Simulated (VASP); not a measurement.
# CoHg2GeS4 (P1) in VASP: single point with r2SCAN

Aim: the single point of CoHg2GeS4 with r2SCAN.

All numbers are computed with VASP 6.6.1; they aren't measurements. Logs are shortened: lines on timing, memory, paths and dates and some standing lists are left out, and cuts for length are marked.

**1. The cell of the first run**

The typed cell holds 8 atoms: a = 5.527 Å, b = 5.568 Å, c = 6.788 Å, α = 64.57°, β = 66.49°, γ = 89.85°.

**2. Single point, r2SCAN**

File POSCAR:

```
CoHg2GeS4
1.0
    0.0073000000      5.5267990000      0.0318340000
    5.5675250000      0.0073000000     -0.0626040000
    2.8493050000      2.7355780000     -5.5200930000
Co S Hg Ge
1 4 2 1
Direct
    0.9886290000      0.0066690000      0.0013160000
    0.3720160000      0.3948400000      0.7417690000
    0.6130220000      0.1260650000      0.2549920000
    0.8677900000      0.8769840000      0.7201880000
    0.1018490000      0.6104070000      0.2641000000
    0.7613620000      0.2594290000      0.4888310000
    0.2523770000      0.7553500000      0.4815390000
    0.5026360000      0.4855760000      0.9963730000
```

File INCAR.step1:

```
PREC = Accurate
ENCUT = 520
ISMEAR = -5
SIGMA = 0.1
LREAL = False
LASPH = True
NELM = 100
LMAXMIX = 4
NBANDS = 46
NELECT = 72.0
GGA = PE
ALGO = Normal
EDIFF = 1E-4
LWAVE = True
LCHARG = False
```

File INCAR.step2:

```
PREC = Accurate
ENCUT = 520
EDIFF = 1E-7
ISMEAR = -1
SIGMA = 0.1
LREAL = False
LASPH = True
NELM = 100
ALGO = Normal
ISIF = 2
LWAVE = False
LCHARG = False
LMAXMIX = 4
METAGGA = R2SCAN
LMIXTAU = True
LORBIT = 11
NBANDS = 46
NELECT = 72.0
ISTART = 1
```

File KPOINTS:

```
Automatic mesh
0
Gamma
  4 4 3
  0.5 0 0.5
```

Potentials or basis: VASP PAW PBE potentials, release 64 (Co, S, Hg, Ge_d).

Run with:

```console
$ cat potpaw_PBE.64/Co/POTCAR potpaw_PBE.64/S/POTCAR potpaw_PBE.64/Hg/POTCAR potpaw_PBE.64/Ge_d/POTCAR > POTCAR
$ cp INCAR.step1 INCAR
$ mpirun -np 1 vasp_std > vasp.out
$ cp INCAR.step2 INCAR
$ mpirun -np 1 vasp_std > vasp.out
```

OUTCAR:

```text
PREC = Accurate
   ENCUT = 520
   EDIFF = 1E-7
   ISMEAR = -1
   LREAL = False
   LASPH = True
   NELM = 100
   ISIF = 2
   METAGGA = R2SCAN
   LORBIT = 11
   NELECT = 72.0
   ISTART = 1

 ion  position               nearest neighbor table
   1  0.989  0.007  0.001-   3 2.42   5 2.44   2 2.46   4 2.61
   2  0.372  0.395  0.742-   7 2.34   8 2.35   1 2.46   6 2.51
   3  0.613  0.126  0.255-   8 2.30   7 2.33   6 2.41   1 2.42
   4  0.868  0.877  0.720-   6 2.28   7 2.41   8 2.42   1 2.61
   5  0.102  0.610  0.264-   6 2.20   7 2.35   1 2.44   8 2.56
   6  0.761  0.259  0.489-   5 2.20   4 2.28   3 2.41   2 2.51   7 3.85
   7  0.252  0.755  0.482-   3 2.33   2 2.34   5 2.35   4 2.41   6 3.85
   8  0.503  0.486  0.996-   3 2.30   2 2.35   4 2.42   5 2.56

  LATTYP: Found a triclinic cell.
 ALAT       =     6.7374213210
 B/A-ratio  =     0.8203280213
 C/A-ratio  =     0.8264113945
 COS(alpha) =     0.0025670351
 COS(beta)  =     0.3958923829
 COS(gamma) =     0.4205896433

  Lattice vectors:

 A1 = (  -2.7255200000,  -2.7985210000,  -5.4893230000)
 A2 = (  -0.0073000000,  -5.5267990000,  -0.0318340000)
 A3 = (  -5.5675250000,  -0.0073000000,   0.0626040000)

Analysis of symmetry for initial positions (statically):
=====================================================================
 Subroutine PRICEL returns:
 Original cell was already a primitive cell.

 Routine SETGRP: Setting up the symmetry group for a
 triclinic supercell.

 Subroutine GETGRP returns: Found  1 space group operations
 (whereof  1 operations were pure point group operations)
 out of a pool of  2 trial point group operations.

The static configuration has the point symmetry C_1 .

Analysis of symmetry for dynamics (positions and initial velocities):
=====================================================================
 Subroutine PRICEL returns:
 Original cell was already a primitive cell.

 Routine SETGRP: Setting up the symmetry group for a
 triclinic supercell.

 Subroutine GETGRP returns: Found  1 space group operations
 (whereof  1 operations were pure point group operations)
 out of a pool of  2 trial point group operations.

The dynamic configuration has the point symmetry C_1 .

 Subroutine INISYM returns: Found  1 space group operations
 (whereof  1 operations are pure point group operations),
 and found     1 'primitive' translations

----------------------------------------------------------------------------------------

                                     Primitive cell

  volume of cell :     169.3558

  direct lattice vectors                    reciprocal lattice vectors
     0.007300000  5.526799000  0.031834000     0.000773292  0.180418247  0.089808547
     5.567525000  0.007300000 -0.062604000     0.180658280 -0.000773528  0.092867003
     2.849305000  2.735578000 -5.520093000    -0.002044407  0.001049232 -0.181691664

  length of vectors
     5.526895501  5.567881750  6.787735462     0.201536392  0.203131221  0.181706195

  position of ions in fractional coordinates (direct lattice)
     0.988629000  0.006669000  0.001316000
     0.372016000  0.394840000  0.741769000
     0.613022000  0.126065000  0.254992000
     0.867790000  0.876984000  0.720188000
     0.101849000  0.610407000  0.264100000
     0.761362000  0.259429000  0.488831000
     0.252377000  0.755350000  0.481539000
     0.502636000  0.485576000  0.996373000

  ion indices of the primitive-cell ions
   primitive index   ion index
                 1           1
                 2           2
                 3           3
                 4           4
                 5           5
                 6           6
                 7           7
                 8           8

----------------------------------------------------------------------------------------

 KPOINTS: Automatic mesh

Automatic generation of k-mesh.
 Grid dimensions read from file:
 generate k-points for:    4    4    3

 Generating k-lattice:

  Cartesian coordinates                     Fractional coordinates (reciprocal lattice)
     0.000193323  0.045104562  0.022452137     0.250000000  0.000000000  0.000000000
     0.045164570 -0.000193382  0.023216751    -0.000000000  0.250000000  0.000000000
    -0.000681469  0.000349744 -0.060563888     0.000000000 -0.000000000  0.333333333

  Length of vectors
     0.050384098  0.050782805  0.060568732

  Shift w.r.t. Gamma in fractional coordinates (k-lattice)
     0.500000000  0.000000000  0.500000000

 Subroutine IBZKPT returns following result:
 ===========================================

 Found     24 irreducible k-points:

 Following reciprocal coordinates:
            Coordinates               Weight
  0.125000  0.000000  0.166667      2.000000
  0.375000 -0.000000  0.166667      2.000000
 -0.375000  0.000000  0.166667      2.000000
 -0.125000  0.000000  0.166667      2.000000
  0.125000  0.250000  0.166667      2.000000
  0.375000  0.250000  0.166667      2.000000
[... 16 lines left out ...]
  0.125000  0.500000  0.500000      2.000000
  0.375000  0.500000  0.500000      2.000000
   k-points           NKPTS =     24   k-points in BZ     NKDIM =     24   number of bands    NBANDS=     46
   number of dos      NEDOS =    301   number of ions     NIONS =      8
   total plane-waves  NPLWV =  88200
   dimension x,y,z NGX =    42 NGY =   42 NGZ =   50
   dimension x,y,z NGXF=    84 NGYF=   84 NGZF=  100
   ions per type =               1   4   2   1
   NGX,Y,Z   is equivalent  to a cutoff of  12.63, 12.54, 12.25 a.u.
   NGXF,Y,Z  is equivalent  to a cutoff of  25.27, 25.08, 24.49 a.u.
 SYSTEM =  unknown system
   PREC   = accura    normal or accurate (medium, high low for compatibility)
   ISTART =      1    job   : 0-new  1-cont  2-samecut
   ICHARG =      0    charge: 1-file 2-atom 10-const
   ISPIN  =      1    spin polarized calculation?
   LNONCOLLINEAR =      F non collinear calculations
   LSORBIT =      F    spin-orbit coupling
   LASPH  =      T    aspherical Exc in radial PAW
   ENCUT  =  520.0 eV  38.22 Ry    6.18 a.u.  10.28 10.35 12.62*2*pi/ulx,y,z
   NELM   =    100;   NELMIN=  2; NELMDL=  0     # of ELM steps
   EDIFF  = 0.1E-06   stopping-criterion for ELM
   LREAL  =      F    real-space projection
   EDIFFG = 0.1E-05   stopping-criterion for IOM
   NSW    =      0    number of steps for IOM
   IBRION =     -1    ionic relax: 0-MD 1-quasi-New 2-CG
   NFREE  =      0    steps in history (QN), initial steepest desc. (CG)
   ISIF   =      2    stress and relaxation
   ISYM   =      2    0-nonsym 1-usesym 2-fastsym
   POTIM  = 0.5000    time-step for ionic-motion
   TEBEG  =    0.0;   TEEND  =   0.0 temperature during run
   PSTRESS=    0.0 pullay stress
   NELECT =      72.0000    total number of electrons
   NUPDOWN=      -1.0000    fix difference up-down
   EMIN   =  10.00;   EMAX   =-10.00  energy-range for DOS
   EFERMI =   0.00;   METHOD = LEGACY
   ISMEAR =    -1;   SIGMA  =   0.10  broadening in eV -4-tet -1-fermi 0-gaus
   EFERMI_NEDOS =   21; number of points for ismear=-14 and -15
   IALGO  =     38    algorithm
   IMIX   =      4    mixing-type and parameters
     AMIX     =   0.40;   BMIX     =  1.00
     AMIX_MAG =   1.60;   BMIX_MAG =  1.00
  volume/ion in A,a.u.               =      21.17       142.86
  Fermi-wavevector in a.u.,A,eV,Ry     =   1.230984  2.326222 20.617192  1.515321
  Thomas-Fermi vector in A             =   2.365811
   LORBIT       =     11    0 simple, 1 ext, 2 COOP (PROOUT), +10 PAW based schemes
   METAGGA = R2SCAN    functional components
   LHFCALC =     F    Hartree Fock is set to
   AEXX    =    0.0000 exact exchange contribution
   IVDW    =     0    specifies the selected vdW correction
   LEPSILON=     F    determine dielectric tensor
   LRPA    =     F    only Hartree local field effects (RPA)
 non-spin polarized calculation
  energy-cutoff  :      520.00
  volume of cell :      169.36
 maximum number of plane-waves:      4577
 NGX is ok and might be reduce to    42
   NGX = 21   NGY = 21   NGZ = 25

 number of electron      71.9999997 magnetization

 Free energy of the ion-electron system (eV)
  ---------------------------------------------------
  ext. energy  EPLUGINS =         0.00000000
  ---------------------------------------------------
  free energy    TOTEN  =      -150.00460837 eV

  energy without entropy =     -149.73364905  energy(sigma->0) =     -149.86912871

 E-fermi :   5.3207     XC(G=0): -10.6265

 val. band max:        5.3161492849   @ k =   0.1250   0.0000   0.1667
 cond. band min:       5.3284796371   @ k =  -0.3750   0.2500   0.5000
 fundamental gap:      0.0123303521
 Fermi energy:         5.3206539360

 k-point     1 :       0.1250    0.0000    0.1667
  band No.  band energies     occupation
      1     -21.2121      2.00000
      2     -21.2020      2.00000
      3     -21.1939      2.00000
      4     -21.1797      2.00000
      5     -21.1633      2.00000
      6     -11.3772      2.00000
[... 38 lines left out ...]
     45       9.5001      0.00000
     46       9.7508      0.00000

 k-point     2 :       0.3750   -0.0000    0.1667
  band No.  band energies     occupation
      1     -21.2122      2.00000
      2     -21.2020      2.00000
      3     -21.1939      2.00000
      4     -21.1796      2.00000
      5     -21.1633      2.00000
      6     -11.1299      2.00000
[... 1070 lines left out ...]
 k-point    24 :       0.3750    0.5000    0.5000
  band No.  band energies     occupation
      1     -21.2122      2.00000
      2     -21.2020      2.00000
      3     -21.1940      2.00000
      4     -21.1796      2.00000
      5     -21.1633      2.00000
      6     -10.8284      2.00000
[... 38 lines left out ...]
     45      10.2392      0.00000
     46      10.5029      0.00000

------------------------ aborting loop because EDIFF is reached ----------------------------------------

  FORCE on cell =-STRESS in cart. coord.  units (eV):
  Direction    XX          YY          ZZ          XY          YZ          ZX
  --------------------------------------------------------------------------------------
  -------------------------------------------------------------------------------------
  Total       23.2762535     23.1049795     21.7353956      1.5085450     -0.2083179      4.7397446
  in kB      220.2031711    218.5828467    205.6260059     14.2714721     -1.9707749     44.8399821
  external PRESSURE =     214.8040079 kB  Pullay stress =       0.0000000 kB

 VOLUME and BASIS-vectors are now :
 -----------------------------------------------------------------------------
  energy-cutoff  :      520.00
  volume of cell :      169.36
      direct lattice vectors                 reciprocal lattice vectors
     0.007300000  5.526799000  0.031834000     0.000773292  0.180418247  0.089808547
     5.567525000  0.007300000 -0.062604000     0.180658280 -0.000773528  0.092867003
     2.849305000  2.735578000 -5.520093000    -0.002044407  0.001049232 -0.181691664

 POSITION                                       TOTAL-FORCE (eV/Angst)
 -----------------------------------------------------------------------------------
      0.04810      5.46760      0.02379         0.134855      0.097164     -0.174050
      4.31452      4.08811     -4.10751        -2.166237     -0.393246     -2.508544
      1.43290      4.08652     -1.39596        -1.188236      1.656888      2.645495
      6.94100      6.77263     -4.00278        -0.031212      1.593253     -3.374333
      4.15170      1.28982     -1.49283         2.458365      0.084519      4.258373
      2.84276      5.54702     -2.69040        -0.153608     -2.161805     -1.020029
      5.57932      2.71764     -2.69739         0.142167     -0.422182      0.078321
      5.54610      5.50717     -5.51447         0.803906     -0.454592      0.094767
 -----------------------------------------------------------------------------------
    total drift:                                0.003205     -0.005717      0.000314

  FREE ENERGIE OF THE ION-ELECTRON SYSTEM (eV)
  ---------------------------------------------------
  free  energy   TOTEN  =      -150.0046083702 eV

  energy  without entropy=     -149.7336490516  energy(sigma->0) =     -149.86912871

 total charge

# of ion       s       p       d       tot
------------------------------------------
    1        0.280   0.266   7.482   8.027
    2        1.336   2.417   0.000   3.753
    3        1.337   2.430   0.000   3.767
    4        1.339   2.428   0.000   3.767
    5        1.335   2.438   0.000   3.773
    6        0.774   0.689   9.426  10.889
    7        0.755   0.658   9.420  10.833
    8        1.304   0.943  10.076  12.323
--------------------------------------------------
tot          8.460  12.269  36.404  57.132
```

Run time: 8.3 min. Hardware: 1 thread of Intel Xeon 6975P-C (Granite Rapids), shared host; peak memory 0.42 GiB.

What came out:

| Quantity | Value |
| --- | --- |
| Free energy | -150.0046 eV |
| Largest force | 4.918 eV/Å |
| Valence electrons inside the program's atomic spheres | Co 8.03; S 3.75, 3.77 (each value once); Hg 10.89, 10.83; Ge 12.32 |

Forces on the atoms (eV/Å):
```
Co   0.135  0.097 -0.174
S   -2.166 -0.393 -2.509
S   -1.188  1.657  2.645
S   -0.031  1.593 -3.374
S    2.458  0.085  4.258
Hg  -0.154 -2.162 -1.020
Hg   0.142 -0.422  0.078
Ge   0.804 -0.455  0.095
```

Caveat: the k points lie up to 0.37 Å⁻¹ apart; the cell carries a net charge on a neutralising background, which shifts energy and pressure; the cell is charged against a uniform background, so pressure and absolute levels hang on convention; the PAW data sets were made with another functional, which shifts forces and pressure a little; spin-orbit coupling is left out, which moves the levels of the heavy elements; the run has no spin polarisation; tetrahedron occupations give inexact forces and stress in metals.
